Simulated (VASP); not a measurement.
# AcSiOs (P-6m2) in VASP: further runs

Runs on AcSiOs. Level: PBEsol. Tasks: single point, relaxation of shape and atoms at fixed volume.

Program: VASP 6.6.1. These are calculated values, not measurements. Logs are shortened: lines on timing, memory, paths and dates and some standing lists are left out, and cuts for length are marked.

## 1. The cell of the first run

Symmetry: P-6m2, No. 187, hexagonal system. The conventional cell has a = 4.139 Å, b = 4.139 Å, c = 4.595 Å, α = 90.00°, β = 90.00°, γ = 120.00°. Within 4.4 Å of Ac (site symmetry -6m2) lie 6 Os at 3.31 Å and 6 Si at 3.31 Å and 6 Ac at 4.14 Å. Within 3.4 Å of Os (site symmetry -6m2) lie 3 Si at 2.39 Å and 6 Ac at 3.31 Å. Si (site symmetry -6m2) has 3 Os at 2.39 Å and 6 Ac at 3.31 Å within 3.4 Å.

## 2. Single point, PBEsol

File INCAR:

```
SYSTEM = AcSiOs
PREC = Accurate
ENCUT = 520
EDIFF = 1E-7
ISMEAR = 0
SIGMA = 0.05
LREAL = .FALSE.
LASPH = .TRUE.
NELM = 100
ALGO = Normal
ISIF = 2
LWAVE = .FALSE.
LCHARG = .FALSE.
GGA = PS
NBANDS = 18
```

File KPOINTS:

```
Automatic mesh
0
G
  8 8 8
  0 0 0
```

File POSCAR:

```
AcSiOs
1.0
    4.1389776698      0.0000000000      0.0000000000
   -2.0694888349      3.5844598077      0.0000000000
    0.0000000000      0.0000000000      4.5947247625
Ac Os Si
1 1 1
Direct
    0.0000000000      0.0000000000      0.0000000000
    0.6666666667      0.3333333333      0.5000000000
    0.3333333333      0.6666666667      0.5000000000
```

Potentials or basis: VASP PAW PBE potentials, release 64 (Ac, Os, Si).

Run with:

```
$ cat potpaw_PBE.64/Ac/POTCAR potpaw_PBE.64/Os/POTCAR potpaw_PBE.64/Si/POTCAR > POTCAR
$ mpirun -np 1 vasp_std > vasp.out
```

OUTCAR:

```text
SYSTEM = AcSiOs
   PREC = Accurate
   ENCUT = 520
   EDIFF = 1E-7
   ISMEAR = 0
   LREAL = .FALSE.
   LASPH = .TRUE.
   NELM = 100
   ISIF = 2
   GGA = PS

 ion  position               nearest neighbor table
   1  0.000  0.000  0.000-   2 3.31   3 3.31   2 3.31   3 3.31   3 3.31   3 3.31   2 3.31   2 3.31
                             2 3.31   2 3.31   3 3.31   3 3.31
   2  0.667  0.333  0.500-   3 2.39   3 2.39   3 2.39   1 3.31   1 3.31   1 3.31   1 3.31   1 3.31
                             1 3.31
   3  0.333  0.667  0.500-   2 2.39   2 2.39   2 2.39   1 3.31   1 3.31   1 3.31   1 3.31   1 3.31
                             1 3.31

  LATTYP: Found a hexagonal cell.
 ALAT       =     4.1389776698
 C/A-ratio  =     1.1101110296

  Lattice vectors:

 A1 = (   4.1389776698,   0.0000000000,   0.0000000000)
 A2 = (  -2.0694888349,   3.5844598077,   0.0000000000)
 A3 = (   0.0000000000,   0.0000000000,   4.5947247625)

Analysis of symmetry for initial positions (statically):
=====================================================================
 Subroutine PRICEL returns:
 Original cell was already a primitive cell.

 Routine SETGRP: Setting up the symmetry group for a
 hexagonal supercell.

 Subroutine GETGRP returns: Found 12 space group operations
 (whereof 12 operations were pure point group operations)
 out of a pool of 24 trial point group operations.

The static configuration has the point symmetry D_3h.

Analysis of symmetry for dynamics (positions and initial velocities):
=====================================================================
 Subroutine PRICEL returns:
 Original cell was already a primitive cell.

 Routine SETGRP: Setting up the symmetry group for a
 hexagonal supercell.

 Subroutine GETGRP returns: Found 12 space group operations
 (whereof 12 operations were pure point group operations)
 out of a pool of 24 trial point group operations.

The dynamic configuration has the point symmetry D_3h.

 Subroutine INISYM returns: Found 12 space group operations
 (whereof 12 operations are pure point group operations),
 and found     1 'primitive' translations

----------------------------------------------------------------------------------------

                                     Primitive cell

  volume of cell :      68.1673

  direct lattice vectors                    reciprocal lattice vectors
     4.138977670  0.000000000  0.000000000     0.241605556  0.139491033  0.000000000
    -2.069488835  3.584459808  0.000000000     0.000000000  0.278982065  0.000000000
     0.000000000  0.000000000  4.594724763     0.000000000  0.000000000  0.217640893

  length of vectors
     4.138977670  4.138977670  4.594724763     0.278982065  0.278982065  0.217640893

  position of ions in fractional coordinates (direct lattice)
     0.000000000  0.000000000  0.000000000
     0.666666667  0.333333333  0.500000000
     0.333333333  0.666666667  0.500000000

  ion indices of the primitive-cell ions
   primitive index   ion index
                 1           1
                 2           2
                 3           3

----------------------------------------------------------------------------------------

 KPOINTS: Automatic mesh

Automatic generation of k-mesh.
 Grid dimensions read from file:
 generate k-points for:    8    8    8

 Generating k-lattice:

  Cartesian coordinates                     Fractional coordinates (reciprocal lattice)
     0.030200694  0.017436379  0.000000000     0.125000000  0.000000000  0.000000000
     0.000000000  0.034872758  0.000000000     0.000000000  0.125000000  0.000000000
     0.000000000  0.000000000  0.027205112     0.000000000  0.000000000  0.125000000

  Length of vectors
     0.034872758  0.034872758  0.027205112

  Shift w.r.t. Gamma in fractional coordinates (k-lattice)
     0.000000000  0.000000000  0.000000000

 Subroutine IBZKPT returns following result:
 ===========================================

 Found     50 irreducible k-points:

 Following reciprocal coordinates:
            Coordinates               Weight
  0.000000  0.000000  0.000000      1.000000
  0.125000  0.000000  0.000000      6.000000
  0.250000  0.000000  0.000000      6.000000
  0.375000  0.000000  0.000000      6.000000
  0.500000  0.000000  0.000000      3.000000
  0.125000  0.125000  0.000000      6.000000
[... 16 lines left out ...]
  0.250000  0.000000  0.250000     12.000000
  0.375000  0.000000  0.250000     12.000000
 [... further k-points ...]
   k-points           NKPTS =     50   k-points in BZ     NKDIM =     50   number of bands    NBANDS=     18
   number of dos      NEDOS =    301   number of ions     NIONS =      3
   total plane-waves  NPLWV =  36864
   dimension x,y,z NGX =    32 NGY =   32 NGZ =   36
   dimension x,y,z NGXF=    64 NGYF=   64 NGZF=   72
   ions per type =               1   1   1
   NGX,Y,Z   is equivalent  to a cutoff of  12.85, 12.85, 13.03 a.u.
   NGXF,Y,Z  is equivalent  to a cutoff of  25.71, 25.71, 26.05 a.u.
 SYSTEM =  AcSiOs
   PREC   = accura    normal or accurate (medium, high low for compatibility)
   ISTART =      0    job   : 0-new  1-cont  2-samecut
   ICHARG =      2    charge: 1-file 2-atom 10-const
   ISPIN  =      1    spin polarized calculation?
   LNONCOLLINEAR =      F non collinear calculations
   LSORBIT =      F    spin-orbit coupling
   LASPH  =      T    aspherical Exc in radial PAW
   ENCUT  =  520.0 eV  38.22 Ry    6.18 a.u.   7.70  7.70  8.54*2*pi/ulx,y,z
   NELM   =    100;   NELMIN=  2; NELMDL= -5     # of ELM steps
   EDIFF  = 0.1E-06   stopping-criterion for ELM
   LREAL  =      F    real-space projection
   EDIFFG = 0.1E-05   stopping-criterion for IOM
   NSW    =      0    number of steps for IOM
   IBRION =     -1    ionic relax: 0-MD 1-quasi-New 2-CG
   NFREE  =      0    steps in history (QN), initial steepest desc. (CG)
   ISIF   =      2    stress and relaxation
   ISYM   =      2    0-nonsym 1-usesym 2-fastsym
   POTIM  = 0.5000    time-step for ionic-motion
   TEBEG  =    0.0;   TEEND  =   0.0 temperature during run
   PSTRESS=    0.0 pullay stress
   NELECT =      23.0000    total number of electrons
   NUPDOWN=      -1.0000    fix difference up-down
   EMIN   =  10.00;   EMAX   =-10.00  energy-range for DOS
[... 5 lines left out ...]
     AMIX     =   0.40;   BMIX     =  1.00
     AMIX_MAG =   1.60;   BMIX_MAG =  1.00
  volume/ion in A,a.u.               =      22.72       153.34
  Fermi-wavevector in a.u.,A,eV,Ry     =   1.139704  2.153728 17.672945  1.298925
  Thomas-Fermi vector in A             =   2.276407
   LORBIT       =      0    0 simple, 1 ext, 2 COOP (PROOUT), +10 PAW based schemes
   GGA     = PS    functional components
   LHFCALC =     F    Hartree Fock is set to
   AEXX    =    0.0000 exact exchange contribution
   IVDW    =     0    specifies the selected vdW correction
   LEPSILON=     F    determine dielectric tensor
   LRPA    =     F    only Hartree local field effects (RPA)
 non-spin polarized calculation
 Gauss-broadening in eV      SIGMA  =   0.05
  energy-cutoff  :      520.00
  volume of cell :       68.17
 maximum number of plane-waves:      1859
 NGX is ok and might be reduce to    32
   NGX = 15   NGY = 15   NGZ = 17

 number of electron      22.9999997 magnetization

 Free energy of the ion-electron system (eV)
  ---------------------------------------------------
  ext. energy  EPLUGINS =         0.00000000
  ---------------------------------------------------
  free energy    TOTEN  =       -23.63708509 eV

  energy without entropy =      -23.63217113  energy(sigma->0) =      -23.63462811

 E-fermi :   7.5882     XC(G=0): -11.1259

 val. band max:        7.5843564183   @ k =   0.2500   0.1250   0.2500
 cond. band min:       7.6198960781   @ k =   0.3750   0.2500   0.0000
 fundamental gap:      0.0355396598
 Fermi energy:         7.5881675618

 k-point     1 :       0.0000    0.0000    0.0000
  band No.  band energies     occupation
      1     -27.1081      2.00000
      2      -6.9930      2.00000
      3      -6.6802      2.00000
      4      -6.6802      2.00000
      5      -2.1622      2.00000
      6       3.6423      2.00000
[... 10 lines left out ...]
     17      11.6168      0.00000
     18      12.3896      0.00000

 k-point     2 :       0.1250    0.0000    0.0000
  band No.  band energies     occupation
      1     -27.1016      2.00000
      2      -6.9759      2.00000
      3      -6.8493      2.00000
      4      -6.7087      2.00000
      5      -1.8917      2.00000
      6       3.3963      2.00000
[... 10 lines left out ...]
     17      11.8887      0.00000
     18      12.2023      0.00000

 k-point     3 :       0.2500    0.0000    0.0000
  band No.  band energies     occupation
      1     -27.0859      2.00000
      2      -7.2094      2.00000
      3      -6.9340      2.00000
      4      -6.7766      2.00000
      5      -1.2222      2.00000
      6       2.9125      2.00000
[... 10 lines left out ...]
     17      11.9680      0.00000
     18      12.1487      0.00000

 k-point     4 :       0.3750    0.0000    0.0000
  band No.  band energies     occupation
      1     -27.0701      2.00000
      2      -7.5217      2.00000
      3      -6.8907      2.00000
      4      -6.8427      2.00000
      5      -0.4653      2.00000
      6       2.5511      2.00000
[... 10 lines left out ...]
     17      11.9594      0.00000
     18      12.4312      0.00000

 k-point     5 :       0.5000    0.0000    0.0000
  band No.  band energies     occupation
      1     -27.0635      2.00000
      2      -7.6407      2.00000
      3      -6.8724      2.00000
      4      -6.8697      2.00000
      5      -0.0994      2.00000
      6       2.4500      2.00000
[... 10 lines left out ...]
     17      12.5100      0.00000
     18      12.6278      0.00000

 k-point     6 :       0.1250    0.1250    0.0000
  band No.  band energies     occupation
      1     -27.0905      2.00000
      2      -7.0929      2.00000
      3      -6.9464      2.00000
      4      -6.7759      2.00000
      5      -1.4234      2.00000
      6       3.0706      2.00000
[... 10 lines left out ...]
     17      11.8484      0.00000
     18      12.3958      0.00000

 k-point     7 :       0.2500    0.1250    0.0000
  band No.  band energies     occupation
      1     -27.0747      2.00000
      2      -7.3846      2.00000
      3      -6.9034      2.00000
      4      -6.8832      2.00000
      5      -0.7072      2.00000
      6       2.7341      2.00000
[... 10 lines left out ...]
     17      12.1586      0.00000
     18      12.5905      0.00000

 k-point     8 :       0.3750    0.1250    0.0000
  band No.  band energies     occupation
      1     -27.0636      2.00000
      2      -7.5692      2.00000
      3      -6.9593      2.00000
      4      -6.8721      2.00000
      5      -0.1260      2.00000
      6       2.6347      2.00000
[... 10 lines left out ...]
     17      12.4482      0.00000
     18      12.8778      0.00000
[... 229 lines left out ...]
     17      12.4479      0.00000
     18      12.9343      0.00000

 k-point    20 :       0.3750    0.2500    0.1250
  band No.  band energies     occupation
      1     -27.0583      2.00000
      2      -7.4503      2.00000
      3      -7.1877      2.00000
      4      -6.8970      2.00000
      5       0.0081      2.00000
      6       3.1314      2.00000
[... 10 lines left out ...]
     17      11.6693      0.00000
     18      13.1009      0.00000

 k-point    21 :       0.0000    0.0000    0.2500
  band No.  band energies     occupation
      1     -27.1038      2.00000
      2      -7.3078      2.00000
      3      -6.6670      2.00000
      4      -6.6670      2.00000
      5      -1.4079      2.00000
      6       3.5051      2.00000
[... 10 lines left out ...]
     17      11.8760      0.00000
     18      12.2697      0.00000

 k-point    22 :       0.1250    0.0000    0.2500
  band No.  band energies     occupation
      1     -27.0976      2.00000
      2      -7.2701      2.00000
      3      -6.8145      2.00000
      4      -6.6976      2.00000
      5      -1.2584      2.00000
      6       3.3546      2.00000
[... 10 lines left out ...]
     17      11.6443      0.00000
     18      12.1954      0.00000

 k-point    23 :       0.2500    0.0000    0.2500
  band No.  band energies     occupation
      1     -27.0825      2.00000
      2      -7.2214      2.00000
      3      -7.0955      2.00000
      4      -6.7699      2.00000
      5      -0.9023      2.00000
      6       3.0982      2.00000
[... 10 lines left out ...]
     17      12.3536      0.00000
     18      12.7215      0.00000

 k-point    24 :       0.3750    0.0000    0.2500
  band No.  band energies     occupation
      1     -27.0674      2.00000
      2      -7.4607      2.00000
      3      -7.0532      2.00000
      4      -6.8404      2.00000
      5      -0.5303      2.00000
      6       2.8726      2.00000
[... 10 lines left out ...]
     17      12.3010      0.00000
     18      13.2006      0.00000

 [... further k-points ...]
[... 5 lines left out ...]
  --------------------------------------------------------------------------------------
  -------------------------------------------------------------------------------------
  Total        0.0512122      0.0512122     -0.0875294      0.0000000     -0.0000000     -0.0000000
  in kB        1.2036711      1.2036711     -2.0572553      0.0000000     -0.0000000     -0.0000000
  external PRESSURE =       0.1166957 kB  Pullay stress =       0.0000000 kB

 VOLUME and BASIS-vectors are now :
 -----------------------------------------------------------------------------
  energy-cutoff  :      520.00
  volume of cell :       68.17
      direct lattice vectors                 reciprocal lattice vectors
     4.138977670  0.000000000  0.000000000     0.241605556  0.139491033  0.000000000
    -2.069488835  3.584459808  0.000000000     0.000000000  0.278982065  0.000000000
     0.000000000  0.000000000  4.594724763     0.000000000  0.000000000  0.217640893

 POSITION                                       TOTAL-FORCE (eV/Angst)
 -----------------------------------------------------------------------------------
      0.00000      0.00000      0.00000        -0.000000      0.000000      0.000000
      2.06949      1.19482      2.29736         0.000000     -0.000000      0.000000
     -0.00000      2.38964      2.29736        -0.000000      0.000000      0.000000
 -----------------------------------------------------------------------------------
    total drift:                                0.000000     -0.000000      0.000000

  FREE ENERGIE OF THE ION-ELECTRON SYSTEM (eV)
  ---------------------------------------------------
  free  energy   TOTEN  =       -23.6370850945 eV

  energy  without entropy=      -23.6321711315  energy(sigma->0) =      -23.63462811
```

Run time: 56 s. Hardware: 1 thread of Intel Xeon Platinum 8375C at 2.90GHz (Ice Lake), shared host; peak memory 0.25 GiB.

What came out:

- Free energy: -23.6371 eV
- Pressure: 0.0 GPa
- Band gap on the k mesh: zero (an odd number of electrons rules out a gap without spin polarisation)

Stress tensor (GPa, compression positive):
```
 0.12  0.00  0.00
 0.00  0.12  0.00
 0.00  0.00 -0.21
```

Caveat: the PAW data sets were made with another functional, which shifts forces and pressure a little; spin-orbit coupling is left out, which moves the levels of the heavy elements.

## 3. Relaxation of shape and atoms at fixed volume, PBEsol

File INCAR:

```
ALGO = Normal ; EDIFF = 1E-6
EDIFFG = -0.01 ; ENCUT = 600
GGA = PS ; IBRION = 2
ISIF = 4 ; ISMEAR = 0
LASPH = True ; LCHARG = False
LREAL = False ; LWAVE = False
NELM = 100 ; NSW = 60
PREC = Accurate ; SIGMA = 0.05
```

File KPOINTS:

```
k-points
0
Gamma
  8 8 8
```

File POSCAR:

```
AcSiOs
1.0
    4.1418138129      0.0000000000      0.0000000000
   -2.0709069064      3.5869159797      0.0000000000
    0.0000000000      0.0000000000      4.5884343612
Ac Os Si
1 1 1
Direct
    0.0000000000      0.0000000000      0.0000000000
    0.6666666667      0.3333333333      0.5000000000
    0.3333333333      0.6666666667      0.5000000000
```

Potentials or basis: VASP PAW PBE potentials, release 64 (Ac, Os, Si).

Run with:

```
$ cat potpaw_PBE.64/Ac/POTCAR potpaw_PBE.64/Os/POTCAR potpaw_PBE.64/Si/POTCAR > POTCAR
$ mpirun -np 1 vasp_std > vasp.out
```

It took 84 s on 1 thread of Intel Xeon Platinum 8375C at 2.90GHz (Ice Lake), shared host; peak memory 0.3 GiB.

It converged, with:

```yaml
Free_energy: -23.6372 eV
Energy_gained_by_relaxing: 0.0 meV/atom
Ionic_steps: 2
Pressure_after_relaxing: 0.0 GPa
Band_gap_on_the_k_mesh: zero (an odd number of electrons rules out a gap without spin polarisation)
```

Final structure:
```
Ac Os Si
1.0
     4.14301    0.00000    0.00000
    -2.07151    3.58795    0.00000
     0.00000    0.00000    4.58578
Ac Os Si
1 1 1
Cartesian
  0.0000 0.0000 0.0000
  2.0715 1.1960 2.2929
  0.0000 2.3920 2.2929
```

Levels at points of the mesh, in eV from the Fermi level:
| k point | band 9 | band 10 | band 11 | band 12 | band 13 | band 14 |
| --- | --- | --- | --- | --- | --- | --- |
| (0.00, 0.00, 0.00) | -1.70 | -1.70 | -0.50 | 0.53 | 1.23 | 1.23 |
| (0.50, 0.00, 0.00) | -2.43 | -2.19 | -1.85 | 0.50 | 0.63 | 1.36 |
| (0.00, 0.00, 0.50) | -2.02 | -2.02 | -1.13 | 2.10 | 2.50 | 2.50 |
| (0.50, 0.00, 0.50) | -1.88 | -1.45 | -1.02 | -0.89 | -0.06 | 0.92 |

Caveat: the PAW data sets were made with another functional, which shifts forces and pressure a little; spin-orbit coupling is left out, which moves the levels of the heavy elements.

## 4. Single point, PBEsol

This run uses another cell than the first one, of 25.92 Å³/atom.

File INCAR:

```
SYSTEM = AcSiOs
  PREC = Accurate
  ENCUT = 520
  EDIFF = 1E-6
  ISMEAR = 0
  SIGMA = 0.05
  LREAL = .False.
  LASPH = .True.
  NELM = 100
  ALGO = Normal
  ISIF = 2
  LWAVE = .False.
  LCHARG = .False.
  GGA = PS
  NBANDS = 18
```

File KPOINTS:

```
Automatic mesh
0
Gamma
  6 6 4
  0 0 0
```

File POSCAR:

```
AcSiOs
1.0
    4.3686575614      0.0000000000      0.0000000000
   -2.1843287808      3.7833684286      0.0000000000
    0.0000000000      0.0000000000      4.7048563463
Ac Os Si
1 1 1
Direct
    0.0000000000      0.0000000000      0.0000000000
    0.6666666667      0.3333333333      0.5000000000
    0.3333333333      0.6666666667      0.5000000000
```

Run with:

```
$ cat potpaw_PBE.64/Ac/POTCAR potpaw_PBE.64/Os/POTCAR potpaw_PBE.64/Si/POTCAR > POTCAR
$ mpirun -np 1 vasp_std > vasp.out
```

It took 30 s on 1 thread of Intel Xeon Platinum 8375C at 2.90GHz (Ice Lake), shared host; peak memory 0.21 GiB.

Results (log left out):

| Quantity | Value |
| --- | --- |
| Free energy | -23.1844 eV |
| Pressure | -12.3 GPa |
| Band gap on the k mesh | zero (an odd number of electrons rules out a gap without spin polarisation) |

Stress tensor (GPa, compression positive):
```
-14.17   0.00   0.00
  0.00 -14.17   0.00
  0.00   0.00  -8.61
```

Levels at points of the mesh, in eV from the Fermi level:
| k point | band 9 | band 10 | band 11 | band 12 | band 13 | band 14 |
| --- | --- | --- | --- | --- | --- | --- |
| (0.00, 0.00, 0.00) | -1.35 | -1.35 | -0.47 | 0.55 | 1.13 | 1.13 |
| (0.50, 0.00, 0.00) | -2.10 | -1.74 | -1.53 | 0.43 | 0.63 | 1.33 |
| (0.00, 0.00, 0.50) | -1.66 | -1.66 | -0.85 | 2.23 | 2.23 | 2.25 |
| (0.50, 0.00, 0.50) | -1.50 | -1.21 | -0.81 | -0.74 | 0.08 | 0.56 |

Caveat: the stress differs along the axes, from -14 to -9 GPa; the PAW data sets were made with another functional, which shifts forces and pressure a little; spin-orbit coupling is left out, which moves the levels of the heavy elements.

(Continued in part 2 of 2.)

The gap in the log of VASP goes by the Fermi energy; the results here count the filled bands.